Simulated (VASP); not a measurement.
# Zn36H2SO36 in VASP: single point with PBE+D4

Aim: the single point of Zn36H2SO36 with PBE+D4.

All numbers are computed with VASP 6.6.1; they aren't measurements. Logs are shortened: lines on timing, memory, paths and dates and some standing lists are left out, and cuts for length are marked.

**1. The cell of the first run**

The cell holds a slab with vacuum, 75 atoms: a = 9.750 Å, b = 10.414 Å, c = 22.067 Å, α = 90.00°, β = 90.00°, γ = 90.00°.

**2. Single point, PBE+D4**

INCAR reads:

```
PREC = Accurate
ENCUT = 520
EDIFF = 1E-6
ISMEAR = 0
SIGMA = 0.03
LREAL = Auto
LASPH = T
NELM = 120
ALGO = Normal
ISIF = 2
LWAVE = F
LCHARG = F
GGA = PE
IVDW = 13
NBANDS = 371
GGA_COMPAT = F
NELMDL = -8
```

KPOINTS reads:

```
Automatic mesh
0
Gamma
  1 1 1
```

POSCAR reads:

```
Zn36H2SO36
1.0
    9.7500000000      0.0000000000      0.0000000000
    0.0000000000     10.4140000000      0.0000000000
    0.0000000000      0.0000000000     22.0673593120
Zn O S H
36 36 1 2
Direct
    0.1666666700      0.0000000000      0.1132895000
    0.0000000000      0.2500000000      0.1558045100
   -0.0017035400      0.0002187400      0.2429644200
    0.1650376600      0.2562371300      0.2823146200
    0.1577680500      0.0026498000      0.3703540600
   -0.0008594200      0.2724797500      0.3978293500
    0.1666666700      0.5000000000      0.1132895000
    0.0000000000      0.7500000000      0.1558045100
   -0.0015347600      0.5061843600      0.2428901800
    0.1692734500      0.7512689900      0.2862687500
    0.1659273900      0.5071521800      0.3743160200
   -0.0021263600      0.7670129000      0.4015668400
    0.5000000000      0.0000000000      0.1132895000
    0.3333333300      0.2500000000      0.1558045100
    0.3309192700      0.0041621600      0.2412556300
    0.5003620500      0.2519869400      0.2812863000
    0.5109908000     -0.0026931300      0.3676864800
    0.3352872400      0.2775632400      0.3955750200
    0.5000000000      0.5000000000      0.1132895000
    0.3333333300      0.7500000000      0.1558045100
    0.3326935400      0.5034983800      0.2423678200
    0.5001541900      0.7544178800      0.2802299300
    0.5036426000      0.5086760800      0.3692969200
    0.3458253200      0.7387866500      0.4177774400
    0.8333333300      0.0000000000      0.1132895000
    0.6666666700      0.2500000000      0.1558045100
    0.6705501100      0.0019929400      0.2422368300
    0.8341543900      0.2542387300      0.2831323400
    0.8315198300     -0.0029371600      0.3770723400
    0.6653495600      0.2681657000      0.3973262300
    0.8333333300      0.5000000000      0.1132895000
    0.6666666700      0.7500000000      0.1558045100
    0.6682513400      0.5035035700      0.2424478200
    0.8291363000      0.7523133000      0.2879490000
    0.8301945300      0.5062620400      0.3760975200
    0.6516637800      0.7589778900      0.4185715900
    0.1666666700      0.1885000000      0.1132895000
    0.0000000000      0.4385000000      0.1558045100
   -0.0000120200      0.1906462000      0.2431290300
    0.1656937800      0.4458119700      0.2851894000
    0.1682431300      0.1923011000      0.3710672600
   -0.0001304600      0.4483356900      0.4127729800
    0.1666666700      0.6885000000      0.1132895000
    0.0000000000      0.9385000000      0.1558045100
   -0.0010946400      0.6957119200      0.2457218400
    0.1676138000      0.9427781000      0.2849880900
    0.1732903100      0.6992220700      0.3757058600
    0.0021291500      0.9453142200      0.4153046800
    0.5000000000      0.1885000000      0.1132895000
    0.3333333300      0.4385000000      0.1558045100
    0.3312371400      0.1931010400      0.2429700600
    0.5002492800      0.4410418700      0.2824366800
    0.4974897500      0.1879871500      0.3695899600
    0.3366552600      0.4522592600      0.4112452600
    0.5000000000      0.6885000000      0.1132895000
    0.3333333300      0.9385000000      0.1558045100
    0.3304998600      0.6922972400      0.2420211300
    0.4987882400      0.9455901600      0.2816444600
    0.5003593300      0.6963259200      0.3630560600
    0.3336314100      0.9403714400      0.4116028900
    0.8333333300      0.1885000000      0.1132895000
    0.6666666700      0.4385000000      0.1558045100
    0.6683316900      0.1915836600      0.2429131000
    0.8335094300      0.4444035100      0.2859550400
    0.8338732600      0.1895679100      0.3708136500
    0.6626802400      0.4436350000      0.4125220900
    0.8333333300      0.6885000000      0.1132895000
    0.6666666700      0.9385000000      0.1558045100
    0.6696178400      0.6923648300      0.2420965200
    0.8335988400      0.9429776400      0.2864187200
    0.8246829700      0.6968973700      0.3767612900
    0.6639119800      0.9435167500      0.4137787200
    0.4948813200      0.7138148500      0.5012444100
    0.4955421300      0.5843040700      0.4946354300
    0.3380487800      0.9727914500      0.4528241100
```

Potentials or basis: VASP PAW PBE potentials, release 64 (Zn, O, S, H).

Started as:

```bash
$ cat potpaw_PBE.64/Zn/POTCAR potpaw_PBE.64/O/POTCAR potpaw_PBE.64/S/POTCAR potpaw_PBE.64/H/POTCAR > POTCAR
$ mpirun -np 1 vasp_gam > vasp.out
```

OUTCAR:

```text
PREC = Accurate
   ENCUT = 520
   EDIFF = 1E-6
   ISMEAR = 0
   LREAL = Auto
   LASPH = T
   NELM = 120
   ISIF = 2
   GGA = PE
   IVDW = 13
   NELMDL = -8

 ion  position               nearest neighbor table
   1  0.167  0.000  0.113-  37 1.96  56 1.98  44 1.98
   2  0.000  0.250  0.156-  38 1.96  37 1.98  61 1.98  39 2.02
   3  0.998  0.000  0.243-  70 1.96  39 1.98  46 1.99  44 2.03
   4  0.165  0.256  0.282-  39 1.95  51 1.95  40 1.98  41 2.07  18 3.01   6 3.02
   5  0.158  0.003  0.370-  48 1.91  41 1.98  46 1.99  60 2.05  12 2.99
   6  0.999  0.272  0.398-  42 1.86  65 1.92  41 1.94  35 2.98  11 2.98  28 3.00   4 3.02
   7  0.167  0.500  0.113-  43 1.96  50 1.98  38 1.98
   8  0.000  0.750  0.156-  44 1.96  43 1.98  67 1.98  45 2.06
   9  0.998  0.506  0.243-  45 1.97  64 1.98  40 1.98  38 2.05
  10  0.169  0.751  0.286-  57 1.95  45 1.97  46 1.99  47 2.05
  11  0.166  0.507  0.374-  42 1.93  54 1.94  47 2.00  40 2.07  18 2.94   6 2.98
  12  0.998  0.767  0.402-  48 1.88  71 1.92  47 1.94  29 2.94   5 2.99  34 3.00
  13  0.500  0.000  0.113-  49 1.96  56 1.98  68 1.98
  14  0.333  0.250  0.156-  50 1.96  37 1.98  49 1.98  51 2.01
  15  0.331  0.004  0.241-  58 1.96  51 1.97  46 1.97  56 2.01
  16  0.500  0.252  0.281-  63 1.95  51 1.95  52 1.97  53 2.06  18 3.00  30 3.03
  17  0.511  0.997  0.368-  72 1.89  58 1.98  53 1.99  60 2.07
[... 41 lines left out ...]
  59  0.500  0.696  0.363-  22 1.93  23 1.96  24 1.98  36 2.03
  60  0.334  0.940  0.412-  75 0.97   5 2.05  17 2.07  24 2.11
  61  0.833  0.188  0.113-  25 1.96  26 1.98   2 1.98
  62  0.667  0.438  0.156-  26 1.96  31 1.98  19 1.98  33 2.03
  63  0.668  0.192  0.243-  16 1.95  28 1.96  27 1.97  26 2.02
  64  0.834  0.444  0.286-  33 1.97   9 1.98  28 1.98  35 2.09
  65  0.834  0.190  0.371-   6 1.92  30 1.93  29 2.01  28 2.05
  66  0.663  0.444  0.413-  30 1.86  35 1.93  23 1.94
  67  0.833  0.688  0.113-  31 1.96  32 1.98   8 1.98
  68  0.667  0.938  0.156-  32 1.96  25 1.98  13 1.98  27 2.02
  69  0.670  0.692  0.242-  34 1.96  22 1.96  33 1.97  32 2.00
  70  0.834  0.943  0.286-   3 1.96  27 1.96  34 1.99  29 2.08
  71  0.825  0.697  0.377-  12 1.92  35 1.99  36 2.03  34 2.04
  72  0.664  0.944  0.414-  17 1.89  29 1.91  36 1.93
  73  0.495  0.714  0.501-  74 1.36  24 2.36  36 2.43
  74  0.496  0.584  0.495-  73 1.36
  75  0.338  0.973  0.453-  60 0.97

  LATTYP: Found a simple orthorhombic cell.
 ALAT       =     9.7500000000
 B/A-ratio  =     1.0681025641
 C/A-ratio  =     2.2633189038

  Lattice vectors:

 A1 = (   9.7500000000,   0.0000000000,   0.0000000000)
 A2 = (   0.0000000000,  10.4140000000,   0.0000000000)
 A3 = (   0.0000000000,   0.0000000000,  22.0673593120)

Analysis of symmetry for initial positions (statically):
=====================================================================
 Subroutine PRICEL returns:
 Original cell was already a primitive cell.
[... 255 lines left out ...]
   NELECT =     656.0000    total number of electrons
   NUPDOWN=      -1.0000    fix difference up-down
   EMIN   =  10.00;   EMAX   =-10.00  energy-range for DOS
   EFERMI =   0.00;   METHOD = LEGACY
   ISMEAR =     0;   SIGMA  =   0.03  broadening in eV -4-tet -1-fermi 0-gaus
   EFERMI_NEDOS =   21; number of points for ismear=-14 and -15
   IALGO  =     38    algorithm
   IMIX   =      4    mixing-type and parameters
     AMIX     =   0.40;   BMIX     =  1.00
     AMIX_MAG =   1.60;   BMIX_MAG =  1.00
  volume/ion in A,a.u.               =      29.88       201.61
  Fermi-wavevector in a.u.,A,eV,Ry     =   1.087056  2.054238 16.077879  1.181691
  Thomas-Fermi vector in A             =   2.223207
   LORBIT       =      0    0 simple, 1 ext, 2 COOP (PROOUT), +10 PAW based schemes
   GGA     = PE    functional components
   LHFCALC =     F    Hartree Fock is set to
   AEXX    =    0.0000 exact exchange contribution
   IVDW    =    13    specifies the selected vdW correction
   LEPSILON=     F    determine dielectric tensor
   LRPA    =     F    only Hartree local field effects (RPA)
 non-spin polarized calculation
 Gauss-broadening in eV      SIGMA  =   0.03
  energy-cutoff  :      520.00
  volume of cell :     2240.64
 maximum number of plane-waves:     30177
 NGX is ok and might be reduce to    80
   NGX = 37   NGY = 39   NGZ = 83

 number of electron     655.9999940 magnetization

 Free energy of the ion-electron system (eV)
  ---------------------------------------------------
  ext. energy  EPLUGINS =         0.00000000
  ---------------------------------------------------
  free energy    TOTEN  =      -320.20174666 eV

  energy without entropy =     -320.20174666  energy(sigma->0) =     -320.20174666

 E-fermi :  -2.4279     XC(G=0):  -4.9303

 val. band max:       -2.5965003148   @ k =   0.0000   0.0000   0.0000
 cond. band min:      -1.8868185227   @ k =   0.0000   0.0000   0.0000
 fundamental gap:      0.7096817921
 Fermi energy:        -2.4278864200

 k-point     1 :       0.0000    0.0000    0.0000
  band No.  band energies     occupation
      1     -22.4386      2.00000
      2     -20.9178      2.00000
      3     -20.7534      2.00000
      4     -20.6801      2.00000
      5     -20.6558      2.00000
      6     -20.6135      2.00000
[... 332 lines left out ...]
    339       1.1327      0.00000
    340       1.2336      0.00000
 [bands above 340 left out]

------------------------ aborting loop because EDIFF is reached ----------------------------------------

  DFT-D4 for vdW energy calculation

  Edisp (eV):  -13.75710

  FORCE on cell =-STRESS in cart. coord.  units (eV):
  Direction    XX          YY          ZZ          XY          YZ          ZX
  --------------------------------------------------------------------------------------
  -------------------------------------------------------------------------------------
  Total       9.85233     3.09622    -5.88517     0.03567    -3.33388     0.05749
  in kB       7.04494     2.21396    -4.20821     0.02550    -2.38390     0.04111
  external pressure =        1.68 kB  Pullay stress =        0.00 kB

 VOLUME and BASIS-vectors are now :
 -----------------------------------------------------------------------------
  energy-cutoff  :      520.00
  volume of cell :     2240.64
      direct lattice vectors                 reciprocal lattice vectors
     9.750000000  0.000000000  0.000000000     0.102564103  0.000000000  0.000000000
     0.000000000 10.414000000  0.000000000     0.000000000  0.096024582  0.000000000
     0.000000000  0.000000000 22.067359312     0.000000000  0.000000000  0.045315798

 POSITION                                       TOTAL-FORCE (eV/Angst)
 -----------------------------------------------------------------------------------
      1.62500      0.00000      2.50000        -0.018825      1.134442      1.060547
      0.00000      2.60350      3.43819        -0.007521     -0.802184     -0.611083
      9.73339      0.00228      5.36158         0.006626     -0.000232     -0.016679
      1.60912      2.66845      6.22994        -0.002140     -0.001316      0.014119
      1.53824      0.02760      8.17274         0.037766      0.001175     -0.008157
      9.74162      2.83760      8.77904         0.003475     -0.044539      0.025730
[... 67 lines left out ...]
      4.83154      6.08494     10.91530        -0.003117      0.072660      0.007354
      3.29598     10.13065      9.99263         0.002838      0.041456      0.102875
 -----------------------------------------------------------------------------------
    total drift:                               -0.003310      0.007647      0.015676

  FREE ENERGIE OF THE ION-ELECTRON SYSTEM (eV)
  ---------------------------------------------------
  free  energy   TOTEN  =      -333.9588451560 eV

  energy  without entropy=     -333.9588451560  energy(sigma->0) =     -333.95884516
```

Wall time 1.6 h (1 thread of AMD EPYC 7R13, shared host); peak memory 1.9 GiB.

What came out:

| Quantity | Value |
| --- | --- |
| Free energy | -333.9588 eV |
| Largest force | 1.580 eV/Å |
| Band gap on the k mesh | 0.71 eV |
| Dispersion energy per atom | -0.183 eV |

Forces in eV/Å, atoms in the order of the input:
```
Zn  -0.019  1.134  1.061
Zn  -0.008 -0.802 -0.611
Zn   0.007  0.000 -0.017
Zn  -0.002 -0.001  0.014
Zn   0.038  0.001 -0.008
Zn   0.003 -0.045  0.026
Zn   0.008  1.148  1.077
Zn  -0.019 -0.872 -0.401
Zn   0.001 -0.006 -0.023
Zn  -0.005  0.002  0.014
Zn   0.005  0.008 -0.017
Zn   0.002 -0.036  0.027
Zn   0.020  1.130  1.086
Zn  -0.008 -0.748 -0.699
Zn  -0.004 -0.003 -0.014
Zn  -0.001 -0.004  0.012
Zn  -0.046  0.001 -0.014
Zn  -0.004 -0.037  0.023
Zn   0.003  1.143  1.091
Zn  -0.038 -0.820 -0.681
Zn   0.003 -0.004 -0.015
Zn  -0.003  0.010 -0.019
Zn  -0.001  0.002 -0.006
Zn   0.008 -0.002  0.049
Zn  -0.002  1.133  1.069
Zn   0.016 -0.772 -0.655
Zn   0.003  0.001 -0.015
Zn  -0.001  0.000  0.011
Zn   0.011  0.011 -0.021
Zn  -0.002 -0.048  0.023
Zn  -0.011  1.152  1.065
Zn   0.056 -0.815 -0.655
Zn   0.001 -0.003 -0.016
Zn   0.000 -0.003  0.013
Zn   0.000  0.003 -0.016
Zn  -0.006 -0.048  0.040
O   -0.001 -0.533  0.124
O   -0.007  0.219 -0.470
O    0.001 -0.003 -0.009
O    0.000  0.011  0.023
O    0.003 -0.021 -0.023
O   -0.002  0.066  0.043
O   -0.074 -0.521  0.119
O    0.007  0.192 -0.557
O   -0.005  0.016 -0.013
O    0.002 -0.001  0.003
O    0.003 -0.002 -0.021
O   -0.005  0.047  0.059
O   -0.009 -0.528  0.143
O   -0.023  0.164 -0.652
O    0.002  0.000 -0.009
O   -0.003 -0.005  0.014
O   -0.002 -0.029 -0.018
O    0.005  0.067  0.042
O   -0.005 -0.512  0.109
O   -0.031  0.198 -0.723
O    0.008  0.003 -0.007
O   -0.006 -0.001  0.000
O    0.020  0.002 -0.001
O    0.000 -0.032 -0.082
O    0.008 -0.531  0.121
O    0.026  0.157 -0.643
O    0.005 -0.001 -0.013
O   -0.002  0.004  0.024
O   -0.001 -0.037 -0.026
O   -0.007  0.058  0.038
O    0.074 -0.531  0.108
O    0.025  0.208 -0.666
O    0.000  0.004 -0.009
O   -0.003  0.004  0.027
O   -0.031 -0.006 -0.017
O    0.012  0.018  0.053
S    0.009 -0.071  0.001
H   -0.003  0.073  0.007
H    0.003  0.041  0.103
```

Levels at points of the mesh, in eV from the valence-band top:
```
           k point  band 324  band 325  band 326  band 327  band 328  band 329  band 330  band 331  band 332  band 333
(0.00, 0.00, 0.00)     -0.40     -0.32     -0.25     -0.22      0.00      0.71      1.80      2.27      2.70      2.71
```

Caveat: the k points lie up to 0.64 Å⁻¹ apart; there is no dipole correction, which matters where the two faces differ; semilocal functionals underestimate gaps, and a narrow one can read as zero.
